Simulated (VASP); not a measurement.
# Be3Se2S (P-4m2) in VASP: single point with PBE

Aim: the single point of Be3Se2S with PBE.

All numbers are computed with VASP 6.6.1; they aren't measurements. Logs are shortened: lines on timing, memory, paths and dates and some standing lists are left out, and cuts for length are marked.

## (1) The cell of the first run

The structure is tetragonal, space group P-4m2 (No. 115). Conventional cell: a = 3.753 Å, b = 3.753 Å, c = 6.132 Å, α = 90.00°, β = 90.00°, γ = 90.00°. Be (site symmetry -4m2) has 4 Be at 2.43 Å and 4 S at 2.65 Å and 4 Se at 2.99 Å within 3.2 Å. Be (site symmetry 2mm) has 5 Se at 2.26 to 2.77 Å and 2 Be at 2.43 Å and 2 S at 2.43 Å within 3.0 Å. Within 3.1 Å of Se (site symmetry 2mm) lie 7 Be at 2.26 to 2.99 Å and 2 S at 2.99 Å and 4 Se at 3.04 Å. S (site symmetry -4m2) has 8 Be at 2.43 to 2.65 Å and 4 Se at 2.99 Å within 3.2 Å.

The cell was generated, and may not be a known phase.

## (2) Single point, PBE

The input, INCAR:

```
SYSTEM = Be3Se2S
ALGO     = Normal         ! electronic algorithm
EDIFF    = 1E-6           ! SCF threshold, eV
ENCUT    = 600            ! plane-wave cutoff, eV
GGA      = PE             ! functional
GGA_COMPAT= .False.      
ISIF     = 2              ! what is computed and relaxed
ISMEAR   = 0              ! smearing method
LASPH    = .True.         ! aspherical terms in the spheres
LCHARG   = .False.        ! write CHGCAR
LREAL    = .False.        ! projectors in reciprocal space
LWAVE    = .False.        ! write WAVECAR
NBANDS   = 21             ! bands
NELM     = 120            ! most SCF steps
PREC     = Accurate       ! precision mode
SIGMA    = 0.15           ! smearing width, eV
```

The input, KPOINTS:

```
k-points
0
Gamma
  3 3 2
  0 0 0
```

The input, POSCAR:

```
Be3Se2S
1.0
    3.7533037879      0.0000000000      0.0000000000
    0.0000000000      3.7533037879      0.0000000000
    0.0000000000      0.0000000000      6.1319062884
Be Se S
3 2 1
Direct
    0.0000000000      0.0000000000      0.0000000000
    0.5000000000      0.0000000000      0.7481658602
    0.0000000000      0.5000000000      0.2518341398
    0.5000000000      0.0000000000      0.3798893774
    0.0000000000      0.5000000000      0.6201106226
    0.5000000000      0.5000000000      0.0000000000
```

Potentials or basis: VASP PAW PBE potentials, release 64 (Be, Se, S).

Run with:

```sh
$ cat potpaw_PBE.64/Be/POTCAR potpaw_PBE.64/Se/POTCAR potpaw_PBE.64/S/POTCAR > POTCAR
$ mpirun -np 1 vasp_std > vasp.out
```

OUTCAR:

```text
SYSTEM = Be3Se2S
   EDIFF = 1E-6
   ENCUT = 600
   GGA = PE
   ISIF = 2
   ISMEAR = 0
   LASPH = .True.
   LREAL = .False.
   NELM = 120
   PREC = Accurate

 ion  position               nearest neighbor table
   1  0.000  0.000  0.000-
   2  0.500  0.000  0.748-   4 2.26   6 2.43   6 2.43
   3  0.000  0.500  0.252-   5 2.26   6 2.43   6 2.43
   4  0.500  0.000  0.380-   2 2.26
   5  0.000  0.500  0.620-   3 2.26
   6  0.500  0.500  0.000-   2 2.43   3 2.43   2 2.43   3 2.43

  LATTYP: Found a simple tetragonal cell.
 ALAT       =     3.7533037879
 C/A-ratio  =     1.6337356726

  Lattice vectors:

 A1 = (   3.7533037879,   0.0000000000,   0.0000000000)
 A2 = (   0.0000000000,   3.7533037879,   0.0000000000)
 A3 = (   0.0000000000,   0.0000000000,   6.1319062884)

Analysis of symmetry for initial positions (statically):
=====================================================================
 Subroutine PRICEL returns:
 Original cell was already a primitive cell.

 Routine SETGRP: Setting up the symmetry group for a
 simple tetragonal supercell.

 Subroutine GETGRP returns: Found  8 space group operations
 (whereof  8 operations were pure point group operations)
 out of a pool of 16 trial point group operations.

The static configuration has the point symmetry D_2d.

Analysis of symmetry for dynamics (positions and initial velocities):
=====================================================================
 Subroutine PRICEL returns:
 Original cell was already a primitive cell.

 Routine SETGRP: Setting up the symmetry group for a
 simple tetragonal supercell.

 Subroutine GETGRP returns: Found  8 space group operations
 (whereof  8 operations were pure point group operations)
 out of a pool of 16 trial point group operations.

The dynamic configuration has the point symmetry D_2d.

 Subroutine INISYM returns: Found  8 space group operations
 (whereof  8 operations are pure point group operations),
 and found     1 'primitive' translations

----------------------------------------------------------------------------------------

                                     Primitive cell

  volume of cell :      86.3819

  direct lattice vectors                    reciprocal lattice vectors
     3.753303788  0.000000000  0.000000000     0.266431937  0.000000000  0.000000000
     0.000000000  3.753303788  0.000000000     0.000000000  0.266431937  0.000000000
     0.000000000  0.000000000  6.131906288     0.000000000  0.000000000  0.163081422

  length of vectors
     3.753303788  3.753303788  6.131906288     0.266431937  0.266431937  0.163081422

  position of ions in fractional coordinates (direct lattice)
     0.000000000  0.000000000  0.000000000
     0.500000000  0.000000000  0.748165860
     0.000000000  0.500000000  0.251834140
     0.500000000  0.000000000  0.379889377
     0.000000000  0.500000000  0.620110623
     0.500000000  0.500000000  0.000000000

  ion indices of the primitive-cell ions
   primitive index   ion index
                 1           1
                 2           2
                 3           3
                 4           4
                 5           5
                 6           6

----------------------------------------------------------------------------------------

 KPOINTS: k-points

Automatic generation of k-mesh.
 Grid dimensions read from file:
 generate k-points for:    3    3    2

 Generating k-lattice:

  Cartesian coordinates                     Fractional coordinates (reciprocal lattice)
     0.088810646  0.000000000  0.000000000     0.333333333  0.000000000  0.000000000
     0.000000000  0.088810646  0.000000000     0.000000000  0.333333333  0.000000000
     0.000000000  0.000000000  0.081540711     0.000000000  0.000000000  0.500000000

  Length of vectors
     0.088810646  0.088810646  0.081540711

  Shift w.r.t. Gamma in fractional coordinates (k-lattice)
     0.000000000  0.000000000  0.000000000

 Subroutine IBZKPT returns following result:
 ===========================================

 Found      6 irreducible k-points:

 Following reciprocal coordinates:
            Coordinates               Weight
  0.000000  0.000000  0.000000      1.000000
  0.333333  0.000000  0.000000      4.000000
  0.333333  0.333333  0.000000      4.000000
  0.000000  0.000000  0.500000      1.000000
  0.333333  0.000000  0.500000      4.000000
  0.333333  0.333333  0.500000      4.000000
   k-points           NKPTS =      6   k-points in BZ     NKDIM =      6   number of bands    NBANDS=     21
   number of dos      NEDOS =    301   number of ions     NIONS =      6
   total plane-waves  NPLWV =  45000
   dimension x,y,z NGX =    30 NGY =   30 NGZ =   50
   dimension x,y,z NGXF=    60 NGYF=   60 NGZF=  100
   ions per type =               3   2   1
   NGX,Y,Z   is equivalent  to a cutoff of  13.29, 13.29, 13.56 a.u.
   NGXF,Y,Z  is equivalent  to a cutoff of  26.58, 26.58, 27.11 a.u.
 SYSTEM =  Be3Se2S
   PREC   = accura    normal or accurate (medium, high low for compatibility)
   ISTART =      0    job   : 0-new  1-cont  2-samecut
   ICHARG =      2    charge: 1-file 2-atom 10-const
   ISPIN  =      1    spin polarized calculation?
   LNONCOLLINEAR =      F non collinear calculations
   LSORBIT =      F    spin-orbit coupling
   LASPH  =      T    aspherical Exc in radial PAW
   ENCUT  =  600.0 eV  44.10 Ry    6.64 a.u.   7.50  7.50 12.25*2*pi/ulx,y,z
   NELM   =    120;   NELMIN=  2; NELMDL= -5     # of ELM steps
   EDIFF  = 0.1E-05   stopping-criterion for ELM
   LREAL  =      F    real-space projection
   EDIFFG = 0.1E-04   stopping-criterion for IOM
   NSW    =      0    number of steps for IOM
   IBRION =     -1    ionic relax: 0-MD 1-quasi-New 2-CG
   NFREE  =      0    steps in history (QN), initial steepest desc. (CG)
   ISIF   =      2    stress and relaxation
   ISYM   =      2    0-nonsym 1-usesym 2-fastsym
   POTIM  = 0.5000    time-step for ionic-motion
   TEBEG  =    0.0;   TEEND  =   0.0 temperature during run
   PSTRESS=    0.0 pullay stress
   NELECT =      24.0000    total number of electrons
   NUPDOWN=      -1.0000    fix difference up-down
   EMIN   =  10.00;   EMAX   =-10.00  energy-range for DOS
   EFERMI =   0.00;   METHOD = LEGACY
   ISMEAR =     0;   SIGMA  =   0.15  broadening in eV -4-tet -1-fermi 0-gaus
   EFERMI_NEDOS =   21; number of points for ismear=-14 and -15
   IALGO  =     38    algorithm
   IMIX   =      4    mixing-type and parameters
     AMIX     =   0.40;   BMIX     =  1.00
     AMIX_MAG =   1.60;   BMIX_MAG =  1.00
  volume/ion in A,a.u.               =      14.40        97.16
  Fermi-wavevector in a.u.,A,eV,Ry     =   1.068245  2.018691 15.526257  1.141148
  Thomas-Fermi vector in A             =   2.203887
   LORBIT       =      0    0 simple, 1 ext, 2 COOP (PROOUT), +10 PAW based schemes
   GGA     = PE    functional components
   LHFCALC =     F    Hartree Fock is set to
   AEXX    =    0.0000 exact exchange contribution
   IVDW    =     0    specifies the selected vdW correction
   LEPSILON=     F    determine dielectric tensor
   LRPA    =     F    only Hartree local field effects (RPA)
 non-spin polarized calculation
 Gauss-broadening in eV      SIGMA  =   0.15
  energy-cutoff  :      600.00
  volume of cell :       86.38
 maximum number of plane-waves:      2929
 NGX is ok and might be reduce to    30

 number of electron      23.9999999 magnetization

 Free energy of the ion-electron system (eV)
  ---------------------------------------------------
  ext. energy  EPLUGINS =         0.00000000
  ---------------------------------------------------
  free energy    TOTEN  =       -20.30390426 eV

  energy without entropy =      -20.30390274  energy(sigma->0) =      -20.30390350

 E-fermi :   6.2643     XC(G=0): -10.3867

 val. band max:        5.7772457286   @ k =   0.3333   0.0000   0.5000
 cond. band min:       6.7424562247   @ k =   0.3333   0.0000   0.0000
 fundamental gap:      0.9652104960
 Fermi energy:         6.2643129097

 k-point     1 :       0.0000    0.0000    0.0000
  band No.  band energies     occupation
      1      -9.5127      2.00000
      2      -7.4426      2.00000
      3      -6.0638      2.00000
      4      -0.0015      2.00000
      5       1.2065      2.00000
      6       1.2065      2.00000
[... 13 lines left out ...]
     20      12.4314      0.00000
     21      12.4314      0.00000

 k-point     2 :       0.3333    0.0000    0.0000
  band No.  band energies     occupation
      1      -8.7823      2.00000
      2      -7.1817      2.00000
      3      -6.4233      2.00000
      4      -1.2097      2.00000
      5      -0.3990      2.00000
      6       0.9653      2.00000
[... 13 lines left out ...]
     20      11.6881      0.00000
     21      11.9990      0.00000

 k-point     3 :       0.3333    0.3333    0.0000
  band No.  band energies     occupation
      1      -8.1128      2.00000
      2      -6.8338      2.00000
      3      -6.5488      2.00000
      4      -0.6864      2.00000
      5      -0.2619      2.00000
      6       0.1227      2.00000
[... 13 lines left out ...]
     20      12.7811      0.00000
     21      13.2294      0.00000

 k-point     4 :       0.0000    0.0000    0.5000
  band No.  band energies     occupation
      1      -8.9359      2.00000
      2      -8.6812      2.00000
      3      -5.1157      2.00000
      4       0.2362      2.00000
      5       1.6811      2.00000
      6       1.7477      2.00000
[... 13 lines left out ...]
     20      11.7581      0.00000
     21      11.9032      0.00000

 k-point     5 :       0.3333    0.0000    0.5000
  band No.  band energies     occupation
      1      -8.3250      2.00000
      2      -8.0520      2.00000
      3      -6.0710      2.00000
      4      -1.4149      2.00000
      5       0.6709      2.00000
      6       1.0554      2.00000
[... 13 lines left out ...]
     20      12.7443      0.00000
     21      13.0399      0.00000

 k-point     6 :       0.3333    0.3333    0.5000
  band No.  band energies     occupation
      1      -7.7811      2.00000
      2      -7.4773      2.00000
      3      -6.2684      2.00000
      4      -0.7740      2.00000
      5      -0.6687      2.00000
      6      -0.1745      2.00000
[... 13 lines left out ...]
     20      13.0414      0.00000
     21      13.8133      0.00000

------------------------ aborting loop because EDIFF is reached ----------------------------------------

  FORCE on cell =-STRESS in cart. coord.  units (eV):
  Direction    XX          YY          ZZ          XY          YZ          ZX
  --------------------------------------------------------------------------------------
  -------------------------------------------------------------------------------------
  Total        0.0630039      0.0630039     -0.0770825      0.0000000      0.0000000      0.0000000
  in kB        1.1685704      1.1685704     -1.4296943      0.0000000      0.0000000      0.0000000
  external PRESSURE =       0.3024822 kB  Pullay stress =       0.0000000 kB

 VOLUME and BASIS-vectors are now :
 -----------------------------------------------------------------------------
  energy-cutoff  :      600.00
  volume of cell :       86.38
      direct lattice vectors                 reciprocal lattice vectors
     3.753303788  0.000000000  0.000000000     0.266431937  0.000000000  0.000000000
     0.000000000  3.753303788  0.000000000     0.000000000  0.266431937  0.000000000
     0.000000000  0.000000000  6.131906288     0.000000000  0.000000000  0.163081422

 POSITION                                       TOTAL-FORCE (eV/Angst)
 -----------------------------------------------------------------------------------
      0.00000      0.00000      0.00000         0.000000      0.000000      0.000000
      1.87665      0.00000      4.58768         0.000000      0.000000      0.010302
      0.00000      1.87665      1.54422         0.000000      0.000000     -0.010302
      1.87665      0.00000      2.32945         0.000000      0.000000     -0.044094
      0.00000      1.87665      3.80246        -0.000000      0.000000      0.044094
      1.87665      1.87665      0.00000         0.000000     -0.000000      0.000000
 -----------------------------------------------------------------------------------
    total drift:                                0.000000      0.000000     -0.000000

  FREE ENERGIE OF THE ION-ELECTRON SYSTEM (eV)
  ---------------------------------------------------
  free  energy   TOTEN  =       -20.3039042622 eV

  energy  without entropy=      -20.3039027385  energy(sigma->0) =      -20.30390350
```

Wall time 11 s (1 thread of Intel Xeon 8481C, shared host); peak memory 0.2 GiB.

Results:

```
Free energy            : -20.3039 eV
Pressure               : 0.0 GPa
Largest force          : 0.044 eV/Å
Band gap on the k mesh : zero (bands 12 and 13 overlap by 1.26 eV)
```

Forces in eV/Å, atoms in the order of the input:
```
Be   0.000  0.000  0.000
Be   0.000  0.000  0.010
Be   0.000  0.000 -0.010
Se   0.000  0.000 -0.044
Se   0.000  0.000  0.044
S    0.000  0.000  0.000
```

Stress tensor (GPa, compression positive):
```
 0.12  0.00  0.00
 0.00  0.12  0.00
 0.00  0.00 -0.14
```

Caveat: the k points lie up to 0.56 Å⁻¹ apart, too coarse for converged energies and pressures of a metal.

The gap in the log of VASP goes by the Fermi energy; the results here count the filled bands.